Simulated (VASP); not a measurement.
# Ba (Cmcm) in VASP: further runs, part 2 of 2

VASP 6.6.1.

## (3) Single point, LDA

This run uses another cell than the first one, of 65.50 Å³/atom.

File INCAR:

```
PREC     = Accurate       # precision mode
ENCUT    = 520            # plane-wave cutoff, eV
EDIFF    = 1E-7           # SCF threshold, eV
ISMEAR   = -1             # smearing method
SIGMA    = 0.03           # smearing width, eV
LREAL    = F              # projectors in reciprocal space
LASPH    = T              # aspherical terms in the spheres
NELM     = 60             # most SCF steps
ALGO     = Normal         # electronic algorithm
ISIF     = 2              # what is computed and relaxed
LWAVE    = F              # write WAVECAR
LCHARG   = F              # write CHGCAR
GGA      = CA             # functional
NBANDS   = 17             # bands
```

File KPOINTS:

```
Automatic mesh
0
Gamma
  11 11 6
```

File POSCAR:

```
Ba
1.0
    2.2043193500     -3.9988569750      0.0000000000
    2.2043193500      3.9988569750      0.0000000000
    0.0000000000      0.0000000000      7.4305148100
Ba
2
Direct
    0.6495962400      0.3504037600      0.2500000000
    0.3504037600      0.6495962400      0.7500000000
```

Potentials or basis: VASP PAW LDA potentials, release 64 (Ba_sv).

On the command line:

```console
cat potpaw_LDA.64/Ba_sv/POTCAR > POTCAR
mpirun -np 1 vasp_std > vasp.out
```

OUTCAR:

```text
PREC = Accurate
   ENCUT = 520
   EDIFF = 1E-7
   ISMEAR = -1
   LREAL = F
   LASPH = T
   NELM = 60
   ISIF = 2
   GGA = CA

 ion  position               nearest neighbor table
   1  0.650  0.350  0.250-   2 4.42   2 4.42   2 4.61   2 4.61   2 4.61   2 4.61
   2  0.350  0.650  0.750-   1 4.42   1 4.42   1 4.61   1 4.61   1 4.61   1 4.61

  LATTYP: Found a base centered orthorhombic cell.
 ALAT       =     4.4086387000
 B/A-ratio  =     1.8141005635
 C/A-ratio  =     1.6854442642

  Lattice vectors:

 A1 = (   2.2043193500,  -3.9988569750,   0.0000000000)
 A2 = (   2.2043193500,   3.9988569750,   0.0000000000)
 A3 = (   0.0000000000,   0.0000000000,   7.4305148100)

Analysis of symmetry for initial positions (statically):
=====================================================================
 Subroutine PRICEL returns:
 Original cell was already a primitive cell.

 Routine SETGRP: Setting up the symmetry group for a
 base centered orthorhombic supercell.

 Subroutine GETGRP returns: Found  8 space group operations
 (whereof  4 operations were pure point group operations)
 out of a pool of  8 trial point group operations.

The static configuration has the point symmetry C_2h.
 The point group associated with its full space group is D_2h.

Analysis of symmetry for dynamics (positions and initial velocities):
=====================================================================
 Subroutine PRICEL returns:
 Original cell was already a primitive cell.

 Routine SETGRP: Setting up the symmetry group for a
 base centered orthorhombic supercell.

 Subroutine GETGRP returns: Found  8 space group operations
 (whereof  4 operations were pure point group operations)
 out of a pool of  8 trial point group operations.

The dynamic configuration has the point symmetry C_2h.
 The point group associated with its full space group is D_2h.

 Subroutine INISYM returns: Found  8 space group operations
 (whereof  4 operations are pure point group operations),
 and found     1 'primitive' translations
[... 112 lines left out ...]
   IALGO  =     38    algorithm
   IMIX   =      4    mixing-type and parameters
     AMIX     =   0.40;   BMIX     =  1.00
     AMIX_MAG =   1.60;   BMIX_MAG =  1.00
  volume/ion in A,a.u.               =      65.50       442.00
  Fermi-wavevector in a.u.,A,eV,Ry     =   0.874981  1.653473 10.416498  0.765591
  Thomas-Fermi vector in A             =   1.994588
   LORBIT       =      0    0 simple, 1 ext, 2 COOP (PROOUT), +10 PAW based schemes
   GGA     = CA    functional components
   LHFCALC =     F    Hartree Fock is set to
   AEXX    =    0.0000 exact exchange contribution
   IVDW    =     0    specifies the selected vdW correction
   LEPSILON=     F    determine dielectric tensor
   LRPA    =     F    only Hartree local field effects (RPA)
 non-spin polarized calculation
  energy-cutoff  :      520.00
  volume of cell :      131.00
 maximum number of plane-waves:      3548
 NGX is ok and might be reduce to    36

 number of electron      19.9999999 magnetization

 Free energy of the ion-electron system (eV)
  ---------------------------------------------------
  ext. energy  EPLUGINS =         0.00000000
  ---------------------------------------------------
  free energy    TOTEN  =        -4.36460720 eV

  energy without entropy =       -4.35524204  energy(sigma->0) =       -4.35992462

 E-fermi :   1.3234     XC(G=0):  -7.4882

 val. band max:        1.3157396469   @ k =   0.3636   0.0909   0.1667
 cond. band min:       1.3294233739   @ k =   0.4545   0.2727   0.0000
 fundamental gap:      0.0136837271
 Fermi energy:         1.3233526341

 k-point     1 :       0.0000    0.0000    0.0000
  band No.  band energies     occupation
      1     -27.5687      2.00000
      2     -27.5353      2.00000
      3     -12.9645      2.00000
      4     -12.6320      2.00000
      5     -12.5777      2.00000
      6     -12.5597      2.00000
[... 457 lines left out ...]
      4     -12.7175      2.00000
      5     -12.6545      2.00000
      6     -12.6057      2.00000
[... 9 lines left out ...]
     16       3.7494      0.00000
     17       3.7559      0.00000

 [... further k-points ...]

------------------------ aborting loop because EDIFF is reached ----------------------------------------

  FORCE on cell =-STRESS in cart. coord.  units (eV):
  Direction    XX          YY          ZZ          XY          YZ          ZX
  --------------------------------------------------------------------------------------
  -------------------------------------------------------------------------------------
  Total       -1.1162294     -1.2551704     -1.2319740      0.0000000     -0.0000000      0.0000000
  in kB      -13.6522665    -15.3516125    -15.0679034      0.0000000     -0.0000000      0.0000000
  external PRESSURE =     -14.6905941 kB  Pullay stress =       0.0000000 kB

 VOLUME and BASIS-vectors are now :
 -----------------------------------------------------------------------------
  energy-cutoff  :      520.00
  volume of cell :      131.00
      direct lattice vectors                 reciprocal lattice vectors
     2.204319350 -3.998856975  0.000000000     0.226827388 -0.125035730  0.000000000
     2.204319350  3.998856975  0.000000000     0.226827388  0.125035730  0.000000000
     0.000000000  0.000000000  7.430514810     0.000000000  0.000000000  0.134580177

 POSITION                                       TOTAL-FORCE (eV/Angst)
 -----------------------------------------------------------------------------------
      2.20432     -1.19643      1.85763         0.000000     -0.030904     -0.000000
      2.20432      1.19643      5.57289         0.000000      0.030904      0.000000
 -----------------------------------------------------------------------------------
    total drift:                                0.000000     -0.000000      0.000000

  FREE ENERGIE OF THE ION-ELECTRON SYSTEM (eV)
  ---------------------------------------------------
  free  energy   TOTEN  =        -4.3646071999 eV

  energy  without entropy=       -4.3552420419  energy(sigma->0) =       -4.35992462
```

OSZICAR:

```text
N       E                     dE             d eps       ncg     rms          rms(c)
DAV:   1     0.143392229521E+03    0.14339E+03   -0.81339E+03  4896   0.949E+02
DAV:   2     0.601799566317E+01   -0.13737E+03   -0.13414E+03  7194   0.193E+02
DAV:   3    -0.392638503409E+01   -0.99444E+01   -0.98955E+01  6766   0.558E+01
DAV:   4    -0.437308841291E+01   -0.44670E+00   -0.44643E+00  7715   0.822E+00
DAV:   5    -0.437690814109E+01   -0.38197E-02   -0.38195E-02  6699   0.863E-01    0.228E+00
DAV:   6    -0.436910719695E+01    0.78009E-02   -0.71074E-03  6896   0.669E-01    0.134E+00
DAV:   7    -0.436450572940E+01    0.46015E-02   -0.11432E-02  6343   0.881E-01    0.561E-02
DAV:   8    -0.436459894434E+01   -0.93215E-04   -0.64927E-04  8078   0.108E-01    0.287E-02
DAV:   9    -0.436460718897E+01   -0.82446E-05   -0.10212E-05  6323   0.192E-02    0.101E-02
DAV:  10    -0.436460722547E+01   -0.36502E-07   -0.52633E-06  6779   0.134E-02    0.145E-03
DAV:  11    -0.436460719992E+01    0.25548E-07   -0.49815E-07  7565   0.337E-03
   1 F= -.43646072E+01 E0= -.43599246E+01  d E =-.936516E-02
```

stdout:

```text
POSCAR found type information on POSCAR Ba
 POSCAR found :  1 types and       2 ions
 scaLAPACK will be used
 LDA part: xc-table for (Slater(with rela. corr.)+CA(PZ))
 , standard interpolation
 POSCAR, INCAR and KPOINTS ok, starting setup
 FFT: planning ... GRIDC
 FFT: planning ... GRID_SOFT
 FFT: planning ... GRID
 WAVECAR not read
 entering main loop
```

It took 5.1 min on 1 thread of Oxide Virtual Turin-like, shared host; peak memory 0.36 GiB.

Results:

- Free energy: -4.3646 eV
- Pressure: -1.5 GPa
- Largest force: 0.031 eV/Å
- Band gap on the k mesh: zero (bands 10 and 11 overlap by 0.36 eV)

Forces on the atoms (eV/Å):
```
Ba   0.000 -0.031  0.000
Ba   0.000  0.031  0.000
```

Caveat: spin-orbit coupling is left out, which moves the levels of the heavy elements.

## (4) Single point, PBEsol

This run uses another cell than the first one, of 65.50 Å³/atom.

File INCAR:

```
SYSTEM = Ba
PREC     = Accurate       ! precision mode
ENCUT    = 520            ! plane-wave cutoff, eV
EDIFF    = 1E-6           ! SCF threshold, eV
ISMEAR   = -1             ! smearing method
SIGMA    = 0.03           ! smearing width, eV
LREAL    = .False.        ! projectors in reciprocal space
LASPH    = .True.         ! aspherical terms in the spheres
NELM     = 80             ! most SCF steps
ALGO     = Normal         ! electronic algorithm
ISIF     = 2              ! what is computed and relaxed
LWAVE    = .False.        ! write WAVECAR
LCHARG   = .True.         ! write CHGCAR
GGA      = PS             ! functional
LELF     = .True.         ! ELF
LVHAR    = .True.       
NBANDS   = 17             ! bands
```

File KPOINTS:

```
regular mesh
0
Gamma
  11 11 6
  0 0 0
```

POSCAR is that of step 3.

Potentials or basis: VASP PAW PBE potentials, release 64 (Ba_sv).

On the command line:

```console
cat potpaw_PBE.64/Ba_sv/POTCAR > POTCAR
mpirun -np 1 vasp_std > vasp.out
```

Wall time 5.3 min (1 thread of Oxide Virtual Turin-like, shared host); peak memory 0.39 GiB.

Results (log left out):

```
Free energy            : -4.2350 eV
Pressure               : -0.8 GPa
Largest force          : 0.029 eV/Å
Band gap on the k mesh : zero (bands 10 and 11 overlap by 0.36 eV)
```

Forces in eV/Å, atoms in the order of the input:
```
Ba   0.000 -0.029  0.000
Ba   0.000  0.029  0.000
```

Stress tensor (GPa, compression positive):
```
-0.76  0.00  0.00
 0.00 -0.92  0.00
 0.00  0.00 -0.88
```

Levels at points of the mesh, in eV from the Fermi level:
```csv
k point,band 7,band 8,band 9,band 10,band 11,band 12,band 13,band 14
"(0.00, 0.00, 0.00)",-13.88,-13.88,-2.77,-0.96,0.95,1.47,1.58,2.02
"(0.00, 0.00, 0.50)",-13.89,-13.89,-1.85,-1.85,0.98,0.98,1.59,1.59
```

Caveat: the PAW data sets were made with another functional, which shifts forces and pressure a little; spin-orbit coupling is left out, which moves the levels of the heavy elements.

## (5) The runs side by side

| level | potentials or basis | cell | gap on the mesh (eV) | pressure (GPa) | largest force (eV/Å) |
| --- | --- | --- | --- | --- | --- |
| PBE | VASP PAW PBE potentials, release 64 (Ba_sv) | a = 4.504, b = 4.504, c = 7.330 Å, angles 90.0, 90.0, 122.3°, 2 atoms | none | 0.1 | 0.03 |
| LDA | VASP PAW LDA potentials, release 64 (Ba_sv) | a = 4.566, b = 4.566, c = 7.431 Å, angles 90.0, 90.0, 122.3°, 2 atoms | none | -1.5 | 0.03 |
| PBEsol | VASP PAW PBE potentials, release 64 (Ba_sv) | a = 4.566, b = 4.566, c = 7.431 Å, angles 90.0, 90.0, 122.3°, 2 atoms | none | -0.8 | 0.03 |

Alike in all rows: task single point; no spin polarisation; k mesh 11 × 11 × 6; cutoff (eV) 520; smearing fermi-dirac 0.03 eV.

Caveats: spin-orbit coupling is left out, which moves the levels of the heavy elements; the PAW data sets were made with another functional, which shifts forces and pressure a little (at least some runs).

Total energies depend on the potentials used, so only differences within one code and one set of settings carry meaning.
